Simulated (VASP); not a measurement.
A run of VASP 6.6.1 is set up as follows.

INCAR

```
PREC = Accurate ; ENCUT = 600
EDIFF = 1E-7 ; ISMEAR = 0
SIGMA = 0.1 ; LREAL = False
LASPH = True ; NELM = 100
ALGO = Fast ; ISIF = 3
LWAVE = False ; LCHARG = False
GGA = PS ; IBRION = 2
NSW = 100 ; EDIFFG = -0.01
```

File KPOINTS:

```
Automatic mesh
0
Gamma
  15 15 22
```

File POSCAR:

```
Zn
1.0
    4.3280096586      0.0000000000      0.0000000000
   -2.1640048293      3.7481663122      0.0000000000
    0.0000000000      0.0000000000      2.4396785936
Zn
2
Direct
    0.3333333333      0.6666666667      0.0000000000
    0.6666666667      0.3333333333      0.0000000000
```

Potentials or basis: VASP PAW PBE potentials, release 64 (Zn).

The run is started by

```console
$ cat potpaw_PBE.64/Zn/POTCAR > POTCAR
$ mpirun -np 1 vasp_std > vasp.out
```

Task: Predict the relaxed volume.

Result: 19.96 Å³/atom.

Task: Estimate the relaxed cell.

Result: a = 4.365 Å, b = 4.365 Å, c = 2.419 Å, α = 90.00°, β = 90.00°, γ = 120.00°.

The path:
```
step  energy change (eV)  largest force (eV/Å)  pressure (GPa)  volume (Å³)
   1              0.0000                0.0000            0.24        39.58
   2             -0.0018                0.0000            0.17        39.75
   3             -0.0023                0.0000            0.03        39.93
   4             -0.0023                0.0000           -0.01        39.91
```

Caveat: the PAW data sets were made with another functional, which shifts forces and pressure a little.

Run time: the PBEsol cell relaxation behind this (2 atoms in its input) took 3.5 min of wall time on one MPI rank of Intel Xeon 6975P-C (Granite Rapids). The host was shared with other jobs.
